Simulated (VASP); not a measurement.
# Ti2SnTe2 (Immm) in VASP: a series of runs, part 2 of 2

VASP 6.6.1. Earlier steps stand in the parts before.

## Step 3: Single point, PBE

This run uses another cell than the first one, of 22.89 Å³/atom.

The input, INCAR:

```
  PREC = Accurate
  ENCUT = 500
  EDIFF = 1E-6
  ISMEAR = 0
  SIGMA = 0.2
  LREAL = False
  LASPH = True
  NELM = 120
  ALGO = Normal
  ISIF = 2
  LWAVE = False
  LCHARG = False
  GGA = PE
  NBANDS = 33
  GGA_COMPAT = False
```

The input, KPOINTS:

```
regular mesh
0
Gamma
  4 4 4
```

The input, POSCAR:

```
Ti2SnTe2
1.0
   -2.2842482497      2.8891199379      4.3355009083
    2.2842482497     -2.8891199379      4.3355009083
    2.2842482497      2.8891199379     -4.3355009083
Ti Sn Te
2 1 2
Direct
    0.7423208137      0.5000000000      0.2423208137
    0.2576791863      0.5000000000      0.7576791863
    0.0000000000      0.0000000000      0.0000000000
    0.6937963541      0.1937963541      0.5000000000
    0.3062036459      0.8062036459      0.5000000000
```

Potentials or basis: VASP PAW PBE potentials, release 64 (Ti_sv, Sn_d, Te).

Started as:

```
$ cat potpaw_PBE.64/Ti_sv/POTCAR potpaw_PBE.64/Sn_d/POTCAR potpaw_PBE.64/Te/POTCAR > POTCAR
$ mpirun -np 1 vasp_std > vasp.out
```

OUTCAR:

```text
PREC = Accurate
   ENCUT = 500
   EDIFF = 1E-6
   ISMEAR = 0
   LREAL = False
   LASPH = True
   NELM = 120
   ISIF = 2
   GGA = PE

 ion  position               nearest neighbor table
   1  0.742  0.500  0.242-   3 2.73   3 2.73   2 2.80   4 3.04   5 3.04   5 3.16   4 3.16   4 3.16
                             5 3.16
   2  0.258  0.500  0.758-   3 2.73   3 2.73   1 2.80   5 3.04   4 3.04   5 3.16   4 3.16   5 3.16
                             4 3.16
   3  0.000  0.000  0.000-   2 2.73   1 2.73   2 2.73   1 2.73   4 3.34   4 3.34   5 3.34   5 3.34
                             5 3.50   4 3.50   4 3.50   5 3.50
   4  0.694  0.194  0.500-   2 3.04   1 3.04   1 3.16   2 3.16   1 3.16   2 3.16   3 3.34   3 3.34
                             5 3.36   3 3.50   3 3.50
   5  0.306  0.806  0.500-   2 3.04   1 3.04   2 3.16   2 3.16   1 3.16   1 3.16   3 3.34   3 3.34
                             4 3.36   3 3.50   3 3.50

  LATTYP: Found a body centered orthorhombic cell.
 ALAT       =     4.5684964994
 B/A-ratio  =     1.2648012046
 C/A-ratio  =     1.8979990064

  Lattice vectors:

 A1 = (  -2.2842482497,   2.8891199379,   4.3355009083)
 A2 = (   2.2842482497,  -2.8891199379,   4.3355009083)
 A3 = (   2.2842482497,   2.8891199379,  -4.3355009083)

Analysis of symmetry for initial positions (statically):
=====================================================================
 Subroutine PRICEL returns:
 Original cell was already a primitive cell.

 Routine SETGRP: Setting up the symmetry group for a
 body centered orthorhombic supercell.

 Subroutine GETGRP returns: Found  8 space group operations
 (whereof  8 operations were pure point group operations)
 out of a pool of  8 trial point group operations.

The static configuration has the point symmetry D_2h.

Analysis of symmetry for dynamics (positions and initial velocities):
=====================================================================
 Subroutine PRICEL returns:
 Original cell was already a primitive cell.

 Routine SETGRP: Setting up the symmetry group for a
 body centered orthorhombic supercell.

[... 126 lines left out ...]
  Thomas-Fermi vector in A             =   2.376576
   LORBIT       =      0    0 simple, 1 ext, 2 COOP (PROOUT), +10 PAW based schemes
   GGA     = PE    functional components
   LHFCALC =     F    Hartree Fock is set to
   AEXX    =    0.0000 exact exchange contribution
   IVDW    =     0    specifies the selected vdW correction
   LEPSILON=     F    determine dielectric tensor
   LRPA    =     F    only Hartree local field effects (RPA)
 non-spin polarized calculation
 Gauss-broadening in eV      SIGMA  =   0.20
  energy-cutoff  :      500.00
  volume of cell :      114.45
 maximum number of plane-waves:      2933
 NGX is ok and might be reduce to    42
   NGX = 21   NGY = 21   NGZ = 21

 number of electron      49.9999998 magnetization

 Free energy of the ion-electron system (eV)
  ---------------------------------------------------
  ext. energy  EPLUGINS =         0.00000000
  ---------------------------------------------------
  free energy    TOTEN  =       -26.85957038 eV

  energy without entropy =      -26.75527659  energy(sigma->0) =      -26.80742349

 E-fermi :   8.9774     XC(G=0): -10.6717

 val. band max:        8.9672699692   @ k =   0.5000   0.0000   0.0000
 cond. band min:       8.9959321391   @ k =   0.5000   0.2500   0.0000
 fundamental gap:      0.0286621700
 Fermi energy:         8.9773740195

 k-point     1 :       0.0000    0.0000    0.0000
  band No.  band energies     occupation
      1     -48.3118      2.00000
      2     -48.2650      2.00000
      3     -24.7047      2.00000
      4     -24.6628      2.00000
      5     -24.6622      2.00000
      6     -24.6069      2.00000
[... 637 lines left out ...]
     32      10.9711      0.00000
     33      11.5416      0.00000

------------------------ aborting loop because EDIFF is reached ----------------------------------------

  FORCE on cell =-STRESS in cart. coord.  units (eV):
  Direction    XX          YY          ZZ          XY          YZ          ZX
  --------------------------------------------------------------------------------------
  -------------------------------------------------------------------------------------
  Total        0.0122605      0.3337537      0.2942981      0.0000000      0.0000000      0.0000000
  in kB        0.1716368      4.6722766      4.1199303      0.0000000      0.0000000      0.0000000
  external PRESSURE =       2.9879479 kB  Pullay stress =       0.0000000 kB

 VOLUME and BASIS-vectors are now :
 -----------------------------------------------------------------------------
  energy-cutoff  :      500.00
  volume of cell :      114.45
      direct lattice vectors                 reciprocal lattice vectors
    -2.284248250  2.889119938  4.335500908     0.000000000  0.173063082  0.115326928
     2.284248250 -2.889119938  4.335500908     0.218890394  0.000000000  0.115326928
     2.284248250  2.889119938 -4.335500908     0.218890394  0.173063082  0.000000000

 POSITION                                       TOTAL-FORCE (eV/Angst)
 -----------------------------------------------------------------------------------
     -0.00000      1.40019      4.33550         0.000000      0.045812      0.000000
      2.28425      1.48893      0.00000         0.000000     -0.045812      0.000000
      0.00000      0.00000      0.00000         0.000000     -0.000000     -0.000000
      0.00000      2.88912      1.68041        -0.000000      0.000000      0.020052
      2.28425     -0.00000      2.65509        -0.000000     -0.000000     -0.020052
 -----------------------------------------------------------------------------------
    total drift:                               -0.000000     -0.000000      0.000000

  FREE ENERGIE OF THE ION-ELECTRON SYSTEM (eV)
  ---------------------------------------------------
  free  energy   TOTEN  =       -26.8595703766 eV

  energy  without entropy=      -26.7552765937  energy(sigma->0) =      -26.80742349
```

Wall time 2.3 min (1 thread of Intel Xeon 8481C, shared host); peak memory 0.29 GiB.

What came out:

```yaml
Free_energy: -26.8596 eV
Pressure: 0.3 GPa
Largest_force: 0.046 eV/Å
Band_gap_on_the_k_mesh: zero (bands 25 and 26 overlap by 0.55 eV)
```

Forces in eV/Å, atoms in the order of the input:
```
Ti   0.000  0.046  0.000
Ti   0.000 -0.046  0.000
Sn   0.000  0.000  0.000
Te   0.000  0.000  0.020
Te   0.000  0.000 -0.020
```

Stress tensor (GPa, compression positive):
```
0.02 0.00 0.00
0.00 0.47 0.00
0.00 0.00 0.41
```

Levels at points of the mesh, in eV from the Fermi level:
| k point | band 22 | band 23 | band 24 | band 25 | band 26 | band 27 | band 28 | band 29 |
| --- | --- | --- | --- | --- | --- | --- | --- | --- |
| (0.00, 0.00, 0.00) | -3.18 | -1.44 | -1.28 | -0.24 | 0.34 | 0.61 | 1.38 | 1.57 |
| (0.50, 0.00, 0.00) | -1.93 | -1.47 | -1.05 | -0.03 | -0.01 | 0.42 | 0.75 | 1.13 |
| (0.00, 0.50, 0.00) | -3.14 | -1.25 | -0.48 | -0.11 | 0.55 | 0.64 | 0.67 | 0.75 |
| (0.50, 0.50, 0.00) | -1.82 | -1.82 | -0.67 | 0.23 | 0.23 | 0.41 | 0.69 | 0.93 |
| (0.50, 0.50, 0.50) | -1.40 | -1.07 | -0.91 | -0.73 | 0.15 | 0.64 | 0.67 | 0.80 |

Caveat: the k points lie up to 0.39 Å⁻¹ apart, too coarse for converged energies and pressures of a metal; spin-orbit coupling is left out, which moves the levels of the heavy elements.

The gap in the log of VASP goes by the Fermi energy; the results here count the filled bands.